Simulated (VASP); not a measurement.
# B2C in VASP: notebook, part 2 of 2

VASP 6.6.1. Earlier steps stand in the parts before.

## 4. Single point, PBE

INCAR

```
SYSTEM = B2C
PREC = Accurate
ENCUT = 520
EDIFF = 1E-6
ISMEAR = 0
SIGMA = 0.2
LREAL = .FALSE.
LASPH = .TRUE.
NELM = 100
ALGO = Normal
ISIF = 2
LWAVE = .FALSE.
LCHARG = .FALSE.
GGA = PE
NBANDS = 32
```

KPOINTS

```
regular mesh
0
G
  8 4 4
  0 0 0
```

POSCAR

```
B2C
1.0
   -2.7569414051      0.0018073907      0.0067970984
    0.0026764139     -5.5450902759     -0.0024092595
    1.0093148477      1.7721985667      5.9976173735
B C
8 4
Direct
    0.0843582943      0.2058278366      0.8683822061
    0.0673603670      0.7074388361      0.8582342296
    0.5452601697      0.3026332090      0.6495196907
    0.5431443778      0.9397855939      0.6171531098
    0.9326334382      0.2925568042      0.1417434493
    0.9156138243      0.7941621226      0.1316048093
    0.4568927795      0.0602320952      0.3828737901
    0.4547154380      0.6973693390      0.3504893943
    0.0938339172      0.9166318957      0.7451341711
    0.0815572772      0.4224679822      0.7436828863
    0.9062119731      0.0833613666      0.2548653834
    0.9184181438      0.5775329189      0.2563168802
```

Potentials or basis: VASP PAW PBE potentials, release 64 (B, C).

On the command line:

```bash
cat potpaw_PBE.64/B/POTCAR potpaw_PBE.64/C/POTCAR > POTCAR
mpirun -np 1 vasp_std > vasp.out
```

OUTCAR:

```text
SYSTEM = B2C
   PREC = Accurate
   ENCUT = 520
   EDIFF = 1E-6
   ISMEAR = 0
   LREAL = .FALSE.
   LASPH = .TRUE.
   NELM = 100
   ISIF = 2
   GGA = PE

 ion  position               nearest neighbor table
   1  0.084  0.206  0.868-   9 1.58  10 1.61   5 1.78   3 2.05
   2  0.067  0.707  0.858-   9 1.53  10 1.55   6 1.78
   3  0.545  0.303  0.650-  10 1.57  10 1.58   7 1.82   4 1.96   1 2.05
   4  0.543  0.940  0.617-   9 1.61   9 1.63   7 1.77   8 1.82   3 1.96
   5  0.933  0.293  0.142-  11 1.53  12 1.55   1 1.78
   6  0.916  0.794  0.132-  11 1.58  12 1.61   2 1.78   8 2.05
   7  0.457  0.060  0.383-  11 1.61  11 1.63   4 1.77   3 1.82   8 1.96
   8  0.455  0.697  0.350-  12 1.57  12 1.58   4 1.82   7 1.96   6 2.05
   9  0.094  0.917  0.745-   2 1.53   1 1.58   4 1.61   4 1.63
  10  0.082  0.422  0.744-   2 1.55   3 1.57   3 1.58   1 1.61
  11  0.906  0.083  0.255-   5 1.53   6 1.58   7 1.61   7 1.63
  12  0.918  0.578  0.256-   5 1.55   8 1.57   8 1.58   6 1.61

  LATTYP: Found a triclinic cell.
 ALAT       =     7.1555124550
 B/A-ratio  =     0.7749398076
 C/A-ratio  =     0.3852904168
 COS(alpha) =     0.0011393092
 COS(beta)  =     0.1397077513
 COS(gamma) =     0.5269747709

  Lattice vectors:

 A1 = (   1.0119912616,  -3.7728917092,   5.9952081140)
 A2 = (   0.0026764139,  -5.5450902759,  -0.0024092595)
 A3 = (   2.7569414051,  -0.0018073907,  -0.0067970984)

Analysis of symmetry for initial positions (statically):
=====================================================================
 Subroutine PRICEL returns:
 Original cell was already a primitive cell.

 Routine SETGRP: Setting up the symmetry group for a
 triclinic supercell.

 Subroutine GETGRP returns: Found  1 space group operations
 (whereof  1 operations were pure point group operations)
 out of a pool of  2 trial point group operations.

The static configuration has the point symmetry C_1 .

Analysis of symmetry for dynamics (positions and initial velocities):
=====================================================================
 Subroutine PRICEL returns:
 Original cell was already a primitive cell.

 Routine SETGRP: Setting up the symmetry group for a
 triclinic supercell.

 Subroutine GETGRP returns: Found  1 space group operations
 (whereof  1 operations were pure point group operations)
 out of a pool of  2 trial point group operations.

The dynamic configuration has the point symmetry C_1 .

 Subroutine INISYM returns: Found  1 space group operations
 (whereof  1 operations are pure point group operations),
 and found     1 'primitive' translations

----------------------------------------------------------------------------------------

                                     Primitive cell

  volume of cell :      91.7148

  direct lattice vectors                    reciprocal lattice vectors
    -2.756941405  0.001807391  0.006797098    -0.362570358 -0.000201536  0.061075054
     0.002676414 -5.545090276 -0.002409260     0.000013147 -0.180362863  0.053292086
     1.009314848  1.772198567  5.997617373     0.000410906 -0.000072224  0.166685068

  length of vectors
     2.756950376  5.545091445  6.334888979     0.367678483  0.188071287  0.166685590
[... 84 lines left out ...]
   number of dos      NEDOS =    301   number of ions     NIONS =     12
   total plane-waves  NPLWV =  48384
   dimension x,y,z NGX =    24 NGY =   42 NGZ =   48
   dimension x,y,z NGXF=    48 NGYF=   84 NGZF=   96
   ions per type =               8   4
   NGX,Y,Z   is equivalent  to a cutoff of  14.47, 12.59, 12.60 a.u.
   NGXF,Y,Z  is equivalent  to a cutoff of  28.94, 25.18, 25.19 a.u.
 SYSTEM =  B2C
   PREC   = accura    normal or accurate (medium, high low for compatibility)
   ISTART =      0    job   : 0-new  1-cont  2-samecut
   ICHARG =      2    charge: 1-file 2-atom 10-const
   ISPIN  =      1    spin polarized calculation?
   LNONCOLLINEAR =      F non collinear calculations
   LSORBIT =      F    spin-orbit coupling
   LASPH  =      T    aspherical Exc in radial PAW
   ENCUT  =  520.0 eV  38.22 Ry    6.18 a.u.   5.13 10.31 11.78*2*pi/ulx,y,z
   NELM   =    100;   NELMIN=  2; NELMDL= -5     # of ELM steps
   EDIFF  = 0.1E-05   stopping-criterion for ELM
   LREAL  =      F    real-space projection
   EDIFFG = 0.1E-04   stopping-criterion for IOM
   NSW    =      0    number of steps for IOM
   IBRION =     -1    ionic relax: 0-MD 1-quasi-New 2-CG
   NFREE  =      0    steps in history (QN), initial steepest desc. (CG)
   ISIF   =      2    stress and relaxation
   ISYM   =      2    0-nonsym 1-usesym 2-fastsym
   POTIM  = 0.5000    time-step for ionic-motion
   TEBEG  =    0.0;   TEEND  =   0.0 temperature during run
   PSTRESS=    0.0 pullay stress
   NELECT =      40.0000    total number of electrons
   NUPDOWN=      -1.0000    fix difference up-down
   EMIN   =  10.00;   EMAX   =-10.00  energy-range for DOS
   EFERMI =   0.00;   METHOD = LEGACY
   ISMEAR =     0;   SIGMA  =   0.20  broadening in eV -4-tet -1-fermi 0-gaus
   EFERMI_NEDOS =   21; number of points for ismear=-14 and -15
   IALGO  =     38    algorithm
   IMIX   =      4    mixing-type and parameters
     AMIX     =   0.40;   BMIX     =  1.00
     AMIX_MAG =   1.60;   BMIX_MAG =  1.00
  volume/ion in A,a.u.               =       7.64        51.58
  Fermi-wavevector in a.u.,A,eV,Ry     =   1.241505  2.346104 20.971123  1.541334
  Thomas-Fermi vector in A             =   2.375900
   LORBIT       =      0    0 simple, 1 ext, 2 COOP (PROOUT), +10 PAW based schemes
   GGA     = PE    functional components
   LHFCALC =     F    Hartree Fock is set to
   AEXX    =    0.0000 exact exchange contribution
   IVDW    =     0    specifies the selected vdW correction
   LEPSILON=     F    determine dielectric tensor
   LRPA    =     F    only Hartree local field effects (RPA)
 non-spin polarized calculation
 Gauss-broadening in eV      SIGMA  =   0.20
  energy-cutoff  :      520.00
  volume of cell :       91.71
 maximum number of plane-waves:      2486
 NGX is ok and might be reduce to    24

 number of electron      39.9999999 magnetization

 Free energy of the ion-electron system (eV)
  ---------------------------------------------------
  ext. energy  EPLUGINS =         0.00000000
  ---------------------------------------------------
  free energy    TOTEN  =       -87.50792126 eV

  energy without entropy =      -87.46996153  energy(sigma->0) =      -87.48894140

 E-fermi :   5.2066     XC(G=0): -11.3840

 val. band max:        5.1909973408   @ k =   0.3750  -0.0000  -0.0000
 cond. band min:       5.2452144439   @ k =  -0.1250   0.2500  -0.0000
 fundamental gap:      0.0542171030
 Fermi energy:         5.2066099877

 k-point     1 :       0.0000    0.0000    0.0000
  band No.  band energies     occupation
      1     -11.0930      2.00000
      2      -9.6040      2.00000
      3      -7.8700      2.00000
      4      -7.5585      2.00000
      5      -5.5703      2.00000
      6      -5.0059      2.00000
[... 829 lines left out ...]
     31      14.3163      0.00000
     32      15.5270      0.00000

 [... further k-points ...]

------------------------ aborting loop because EDIFF is reached ----------------------------------------

  FORCE on cell =-STRESS in cart. coord.  units (eV):
  Direction    XX          YY          ZZ          XY          YZ          ZX
  --------------------------------------------------------------------------------------
  -------------------------------------------------------------------------------------
  Total        0.0210625      0.2363485      0.0511268      0.0686607     -0.0165439     -0.0060238
  in kB        0.3679441      4.1288033      0.8931415      1.1994429     -0.2890079     -0.1052302
  external PRESSURE =       1.7966296 kB  Pullay stress =       0.0000000 kB

 VOLUME and BASIS-vectors are now :
 -----------------------------------------------------------------------------
  energy-cutoff  :      520.00
  volume of cell :       91.71
      direct lattice vectors                 reciprocal lattice vectors
    -2.756941405  0.001807391  0.006797098    -0.362570358 -0.000201536  0.061075054
     0.002676414 -5.545090276 -0.002409260     0.000013147 -0.180362863  0.053292086
     1.009314848  1.772198567  5.997617373     0.000410906 -0.000072224  0.166685068

 POSITION                                       TOTAL-FORCE (eV/Angst)
 -----------------------------------------------------------------------------------
      0.64445      0.39776      5.20830         0.002690     -0.008584      0.014401
      0.68241     -2.40173      5.14611         0.005107      0.006708      0.010777
     -0.84687     -0.52607      3.89855        -0.000631      0.009222     -0.005415
     -0.87200     -4.11650      3.70288         0.004912     -0.002937     -0.005306
     -2.42737     -1.36937      0.85576        -0.004849     -0.005621     -0.008096
     -2.38934     -4.16882      0.79363        -0.003018      0.007863     -0.013562
     -0.87303      0.34536      2.29929        -0.005439      0.002994      0.002509
     -0.89800     -3.24502      2.10351        -0.000149     -0.009148      0.004988
      0.49583     -3.76211      4.46746        -0.005594      0.005537     -0.002925
      0.52689     -1.02452      4.45986        -0.004605     -0.012827      0.000168
     -2.24091     -0.00894      1.53454         0.007033     -0.006167      0.003202
     -2.27177     -2.74657      1.54214         0.004542      0.012961     -0.000741
 -----------------------------------------------------------------------------------
    total drift:                                0.000000     -0.000001     -0.000001

  FREE ENERGIE OF THE ION-ELECTRON SYSTEM (eV)
  ---------------------------------------------------
  free  energy   TOTEN  =       -87.5079212615 eV

  energy  without entropy=      -87.4699615294  energy(sigma->0) =      -87.48894140
```

It took 5.9 min on 1 thread of AMD EPYC 7R43 (Zen 3), shared host; peak memory 0.24 GiB.

What came out:

```yaml
Free_energy: -87.5079 eV
Pressure: 0.2 GPa
Largest_force: 0.017 eV/Å
Band_gap_on_the_k_mesh: zero (bands 20 and 21 overlap by 2.41 eV)
```

Forces in eV/Å, atoms in the order of the input:
```
B    0.003 -0.009  0.014
B    0.005  0.007  0.011
B   -0.001  0.009 -0.005
B    0.005 -0.003 -0.005
B   -0.005 -0.006 -0.008
B   -0.003  0.008 -0.014
B   -0.005  0.003  0.003
B    0.000 -0.009  0.005
C   -0.006  0.006 -0.003
C   -0.005 -0.013  0.000
C    0.007 -0.006  0.003
C    0.005  0.013 -0.001
```

Levels at points of the mesh, in eV from the Fermi level:
```csv
k point,band 17,band 18,band 19,band 20,band 21,band 22,band 23,band 24
"(0.00, 0.00, 0.00)",-1.63,-1.49,-0.39,0.06,3.77,3.87,5.00,5.13
"(0.50, 0.00, 0.00)",-2.77,-2.23,-1.92,-1.38,-1.26,-0.41,1.80,3.24
"(0.00, 0.50, 0.00)",-1.91,-0.93,-0.54,-0.41,3.26,4.21,5.16,5.54
"(0.50, 0.50, 0.00)",-2.93,-2.40,-1.92,-1.09,-0.83,-0.06,1.15,1.98
"(0.00, 0.00, 0.50)",-1.57,-0.97,-0.79,1.15,3.01,3.64,4.66,4.88
"(0.50, 0.00, 0.50)",-3.19,-2.71,-1.91,-1.64,0.50,0.54,1.00,1.64
"(0.00, 0.50, 0.50)",-1.85,-1.77,-0.62,1.06,3.75,4.03,4.85,5.54
"(0.50, 0.50, 0.50)",-3.20,-3.18,-2.09,-0.79,-0.39,-0.18,1.37,1.80
```

## 5. The runs side by side

| cell | k mesh | gap on the mesh (eV) | pressure (GPa) | largest force (eV/Å) |
| --- | --- | --- | --- | --- |
| a = 2.755, b = 5.545, c = 6.336 Å, angles 106.2, 99.3, 90.0°, 12 atoms, atomic positions A | 8 × 4 × 8 | none | 0.2 | 0.03 |
| a = 2.756, b = 5.547, c = 6.326 Å, angles 106.3, 99.5, 90.0°, 12 atoms, atomic positions B | 8 × 4 × 4 | none | 0.2 | 0.04 |
| a = 2.757, b = 5.545, c = 6.335 Å, angles 106.3, 99.0, 90.1°, 12 atoms, atomic positions C | 8 × 4 × 4 | none | 0.2 | 0.02 |

Alike in all rows: task single point; level PBE; potentials or basis VASP PAW PBE potentials, release 64 (B, C); no spin polarisation; cutoff (eV) 520; smearing gaussian 0.2 eV.

Total energies depend on the potentials used, so only differences within one code and one set of settings carry meaning.

The gap in the log of VASP goes by the Fermi energy; the results here count the filled bands.